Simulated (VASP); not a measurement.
Input of a VASP 6.6.1 run:

INCAR

```
SYSTEM = Al9H
ALGO = Normal
DIPOL = 0.5 0.5 0.309
EDIFF = 1E-6
ENCUT = 520
GGA = PE
IDIPOL = 3
ISIF = 2
ISMEAR = 0
LASPH = .True.
LCHARG = .False.
LDIPOL = .True.
LREAL = .False.
LWAVE = .False.
NBANDS = 25
NELM = 60
PREC = Accurate
SIGMA = 0.1
```

File KPOINTS:

```
k-points
0
Gamma
  9 3 1
  0 0 0
```

The input POSCAR:

```
Al9H
1.0
    2.8543223330      0.0000000000      0.0000000000
   -1.4271611665      9.7033329366      0.0000000000
    0.0000000000      0.0000000000     21.7902708969
Al H
9 1
Direct
    0.5324485604      0.0648971207      0.1835681630
    0.6709687938      0.3419375876      0.2292758741
    0.2986728405      0.5973456810      0.2384174163
    0.9263768872      0.8527537744      0.2475589585
    0.0639738222      0.1277383808      0.2937147080
    0.1995905480      0.4042696935      0.3452583266
    0.8288544886      0.6597110299      0.3524478004
    0.4526361687      0.9111292155      0.3607640453
    0.5925232094      0.1814597089      0.4034034702
    1.4675232094      1.0564597089      0.4350689783
```

Potentials or basis: VASP PAW PBE potentials, release 64 (Al, H).

Run with:

```console
$ cat potpaw_PBE.64/Al/POTCAR potpaw_PBE.64/H/POTCAR > POTCAR
$ mpirun -np 1 vasp_std > vasp.out
```

(1) What does it give for the largest force?

(2) What does it give for the band gap on the k mesh?

## Answers

(1) 4.432 eV/Å.

(2) zero (bands 14 and 15 overlap by 0.60 eV).

Timing: the PBE single point behind this (10 atoms in its input) needed 5.3 min of wall time on one MPI rank of AMD EPYC 9R45 (Zen 5). The host was shared, so the time is rough.
